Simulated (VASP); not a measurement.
HoO3:

```
CELL_PARAMETERS angstrom
0.00000 2.90313 2.90313
2.90313 0.00000 2.90313
2.90313 2.90313 0.00000
ATOMIC_POSITIONS crystal
Ho 0.00000 0.00000 0.00000
O 0.25000 0.25000 0.25000
O 0.75000 0.75000 0.75000
O 0.50000 0.50000 0.50000
```

The cell was generated, and may not be a known phase.

- Program: VASP 6.6.1
- Task: relaxation of cell and atoms
- Functional: PBE
- Potentials or basis: VASP PAW PBE potentials, release 64 (Ho_3, O), 4f in core
- Cutoff: 600 eV
- k mesh: 6 × 6 × 6
- Occupations: gaussian, width 0.1 eV
- Spin: no spin polarisation

At the start: pressure -16.8 GPa; volume 12.23 Å³/atom.

How do energy, volume and symmetry change on relaxing?

Over 3 steps the energy falls by 100.3 meV/atom and the volume is 10.56 Å³/atom (-13.7 %); space group Fm-3m (No. 225, to 0.1 Å) before and after.

Step by step:
```
step  energy change (eV)  largest force (eV/Å)  pressure (GPa)  volume (Å³)
   1              0.0000                0.0000          -16.76        48.94
   2             -0.3598                0.0000            7.63        40.42
   3             -0.4012                0.0000            0.03        42.22
```

Final structure:
```xyz
4
Lattice="0.0000 2.7638 2.7638 2.7638 0.0000 2.7638 2.7638 2.7638 0.0000" Properties=species:S:1:pos:R:3 pbc="T T T"
Ho    0.0000    0.0000    0.0000
O     1.3819    1.3819    1.3819
O     4.1456    4.1456    4.1456
O     2.7638    2.7638    2.7638
```

Caveat: an odd number of electrons without spin polarisation forces a metal; a magnetic or distorted state may lie lower; the run has no spin polarisation.

Run time: the PBE cell relaxation behind this (4 atoms in its input) needed 78 s of wall time on one MPI rank of Intel Xeon Platinum 8259CL (Skylake/Cascade Lake). Command: `mpirun -np 1 vasp_std > vasp.out`. The host was shared, so the time is rough.
